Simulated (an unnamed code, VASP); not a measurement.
# Al2Co: VASP beside the unnamed code

```
CELL_PARAMETERS angstrom
2.63163 0.00000 0.00000
-1.31582 2.27906 0.00000
0.00000 0.00000 7.92226
ATOMIC_POSITIONS crystal
Al 0.00000 0.00000 0.18554
Al 0.00000 0.00000 0.81446
Co 0.00000 0.00000 0.50000
```

Alike in both runs: functional PBE; k mesh 18 × 18 × 6; occupations gaussian, width 0.1 eV; collinear spin.

The unnamed code relaxed the structure, and its values are those at the end. VASP's run is a single point on that final structure, the one shown.

|  | VASP | unnamed code |
| --- | --- | --- |
| version | VASP 6.6.1 | unnamed code |
| potentials or method | VASP PAW PBE potentials, release 64 (Al, Co_sv) | scalar-relativistic, plane waves, PAW |
| plane-wave cutoff (eV) | 690 | 420 |
| valence electrons in the cell | 23 | 23 |

```tsv
	VASP	unnamed code	unnamed code less VASP
gap on the k mesh at the Fermi level (eV)	none	none	-
pressure (GPa)	-0.2	0.0	+0.16
net moment per atom (μB)	0.50	0.50	+0.001
size of the moment on the site where the two differ most (μB)	1.56	1.58	+0.024
```

Site moments also hang on the region over which each program counts them. A gap of «none» marks a metal or a gap that the smearing closes.

Time and hardware:

|  | VASP | unnamed code |
| --- | --- | --- |
| wall time | not given | 83 s |
| run on | 1 core | 1 thread |
| processor | AMD EPYC 9R45 (Zen 5) | Arm Neoverse V2 |
| launch command | `mpirun -np 1 vasp_std > vasp.out` | `dft run input.yaml --threads 1 --pin off --max-ram 2560MiB --backend cpu --events-out ev --progress --plain --runs-dir out` |

Each run was timed once on a shared host, so it is rough. The unnamed code's time covers its whole relaxation, of 5 steps. The unnamed code was a development build. These times show the scale of the cost.
